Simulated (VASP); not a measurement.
Write the native input for VASP 6.6.1 that does the following.

```
Task                   : single point
Functional             : PBE
Potentials or basis    : VASP PAW PBE potentials, release 64 (Mn_pv, N)
Cutoff                 : 520 eV
k mesh                 : 1 × 1 × 1
Occupations            : fermi-dirac, width 0.05 eV
Spin                   : collinear spin, ferrimagnetic start
Starting moments       : [3.46, -0.68] μB
Dipole correction      : no
Further INCAR settings : ALGO = Normal; EDIFF = 1e-06; NBANDS = 20
```

The structure of MnN lies in POSCAR:

```
MnN
1.0
    8.0000080000      0.0000000000      0.0000000000
    0.0000000000      8.0000080000      0.0000000000
    0.0000000000      0.0000000000      8.0000080000
Mn N
1 1
Direct
    0.3625000000      0.5000000000      0.5000000000
    0.3625000000      0.6745625000      0.7327500000
```

One way to write it, as run:

INCAR

```
SYSTEM = MnN
ALGO = Normal
EDIFF = 1E-6
ENCUT = 520
GGA = PE
GGA_COMPAT = .FALSE.
ISIF = 2
ISMEAR = -1
ISPIN = 2
LASPH = .TRUE.
LCHARG = .FALSE.
LMAXMIX = 4
LORBIT = 11
LREAL = .FALSE.
LWAVE = .FALSE.
MAGMOM = 3.46 -0.68
NBANDS = 20
NELM = 200
PREC = Accurate
SIGMA = 0.05
```

KPOINTS

```
k-points
0
G
  1 1 1
  0 0 0
```

Potentials or basis: VASP PAW PBE potentials, release 64 (Mn_pv, N).

The run is started by

```sh
$ cat potpaw_PBE.64/Mn_pv/POTCAR potpaw_PBE.64/N/POTCAR > POTCAR
$ mpirun -np 1 vasp_gam > vasp.out
```

It gave:

| Property | Result |
| --- | --- |
| Largest force | 2.125 eV/Å |
| Gap between the frontier levels | 0.22 eV |
| Net moment | 3.77 μB per cell |
| Site moments | Mn +4.62; N -1.13 μB |
| Valence electrons inside the program's atomic spheres | Mn 11.20; N 3.34 |

Run time: 5.3 min on 1 thread of Intel(R) Xeon(R) 6975P-C (Granite Rapids), with other jobs on the host, peak memory 0.62 GiB.
